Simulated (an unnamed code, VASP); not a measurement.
Two plane-wave programs on O

File INCAR:

```
  ALGO = Normal
  EDIFF = 1E-8
  ENCUT = 520
  GGA = PE
  ISIF = 2
  ISMEAR = -1
  ISPIN = 2
  LASPH = True
  LCHARG = False
  LEFG = True
  LORBIT = 11
  LREAL = False
  LWAVE = False
  MAGMOM = 1 1
  NBANDS = 17
  NELM = 150
  PREC = Accurate
  SIGMA = 0.02
```

Contents of KPOINTS:

```
k-points
0
Gamma
  8 8 8
```

File POSCAR:

```
O
1.0
    1.6580280824      0.9572629597      3.6942999791
   -1.6580280824      0.9572629597      3.6942999791
    0.0000000000     -1.9145259194      3.6942999791
O
2
Direct
    0.9453852800      0.9453852800      0.9453852800
    0.0546147200      0.0546147200      0.0546147200
```

Input for the unnamed code:

```yaml
crystal:
  lattice:
    - [1.6580280824, 0.9572629597, 3.6942999791]
    - [-1.6580280824, 0.9572629597, 3.6942999791]
    - [0.0, -1.9145259194, 3.6942999791]
  atoms:
    - { symbol: O, position: [0.94538528, 0.94538528, 0.94538528], spin: 1.0 }
    - { symbol: O, position: [0.05461472, 0.05461472, 0.05461472], spin: 1.0 }
magnetization:
  spin_polarized: true
kpoints:
  mp_grid: { grid: [8, 8, 8] }
scf:
  occupations: { method: fermi_dirac, width: 0.02 }
hamiltonian:
  xc: pbe
  pseudopotentials: { kind: paw }
output:
  forces: true
  stress: true
  eigenvalues: true
  efg: { contact_densities: true }
```

Change from the starting cell: volume scaled by 0.97, PAW files.

Alike in both runs: task electric field gradients; functional PBE; k mesh 8 × 8 × 8; occupations fermi-dirac, width 0.02 eV; collinear spin.

|  | VASP | unnamed code |
| --- | --- | --- |
| version | VASP 6.6.1 | unnamed code |
| potentials or method | VASP PAW PBE potentials, release 64 (O) | PAW with the unnamed code's default frozen-core files, scalar-relativistic |
| plane-wave cutoff (eV) | 520 | 420 |
| valence electrons in the cell | 12 | 12 |

```csv
,VASP,unnamed code,unnamed code less VASP
gap on the k mesh at the Fermi level (eV),1.24,1.22,-0.020
pressure (GPa),4.2,2.3,-1.96
"traceless stress, the component that is largest in VASP (GPa)",6.36,1.84,-4.521
rms of the force components (eV/Å),1.024,0.308,-0.7154
net moment per atom (μB),1.00,1.00,0.000
size of the moment on the site where the two differ most (μB),0.81,0.55,-0.256
size of Vzz on the site where it differs most (V/Å²),142.4,141.3,-1.11
```

Site moments also hang on the region over which each program counts them. Atom by atom the forces differ by 0.715 eV/Å (rms over components).

Noted on VASP's run: the standard files for N, O and F lose accuracy on very short bonds.
